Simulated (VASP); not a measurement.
Runs of VASP 6.6.1 on Pb. The structure is that of space group Fm-3m (No. 225), or close to it. The cells are those of the table. 

```tsv
task	level	cell	k mesh	cutoff (eV)	grid for exact exchange (PRECFOCK)	share of exact exchange	gap on the mesh (eV)	pressure (GPa)
single point	HF	a = 3.626 Å, angles 60.0°, 1 atom	5 × 5 × 5	520	Normal	1	none	(a)
relaxation of cell and atoms	HF	relaxed from a = 3.500 Å, angles 60.0°, 1 atom	5 × 5 × 5	600	Normal	1	none	0.0
single point	PBE	a = 3.500, b = 3.500, c = 3.483 Å, angles 60.2, 60.2, 60.3°, 1 atom	8 × 8 × 8	500	-	-	none	2.5
single point	HF	a = 3.500 Å, angles 60.0°, 1 atom	5 × 5 × 5	520	Normal	1	none	4.8
single point	PBE	a = 3.500, b = 3.500, c = 3.465 Å, angles 60.3, 60.3, 60.7°, 1 atom	8 × 8 × 8	500	-	-	none	2.5
single point	PBE	a = 3.501, b = 3.501, c = 3.570 Å, angles 59.3, 59.3, 58.7°, 1 atom	8 × 8 × 8	500	-	-	none	2.5
single point	PBE	a = 3.500, b = 3.500, c = 3.535 Å, angles 59.7, 59.7, 59.3°, 1 atom	8 × 8 × 8	500	-	-	none	2.5
single point	PBE	a = 3.500, b = 3.500, c = 3.518 Å, angles 59.8, 59.8, 59.7°, 1 atom	8 × 8 × 8	500	-	-	none	2.5
single point	PBE	a = 3.500 Å, angles 60.0°, 1 atom	8 × 8 × 8	500	-	-	none	2.5
single point	r2SCAN50	a = 3.500 Å, angles 60.0°, 1 atom	5 × 5 × 5	520	Normal	0.5	none	-1.2
```

Alike in all rows: potentials or basis VASP PAW PBE potentials, release 64 (Pb_d); no spin polarisation; smearing fermi-dirac 0.05 eV.

Q: Fill in the values left out.

A: (a) -0.4.

Caveats: some runs use coarse meshes; spin-orbit coupling is left out, which moves the levels of the heavy elements; the PAW data sets were made with another functional, which shifts forces and pressure a little (at least some runs).

A k mesh can miss the band edges, and the runs leave out spin-orbit coupling on Pb.

A gap of «none» marks levels without a gap at the run's occupations.

Wall-clock times: PBE single point (6 runs), 15 to 32 s each; r2SCAN50 single point, 4.4 min; HF single point (2 runs), 4 to 7 min each; HF cell relaxation, 19 min. They ran on one MPI rank of Intel Xeon 6975P-C (Granite Rapids) or Intel Xeon Platinum 8488C (Sapphire Rapids). Launch command: `mpirun -np 1 vasp_std > vasp.out`. The times give a sense of scale, and aren't a controlled comparison. The hosts were shared with other jobs, which can slow a run.
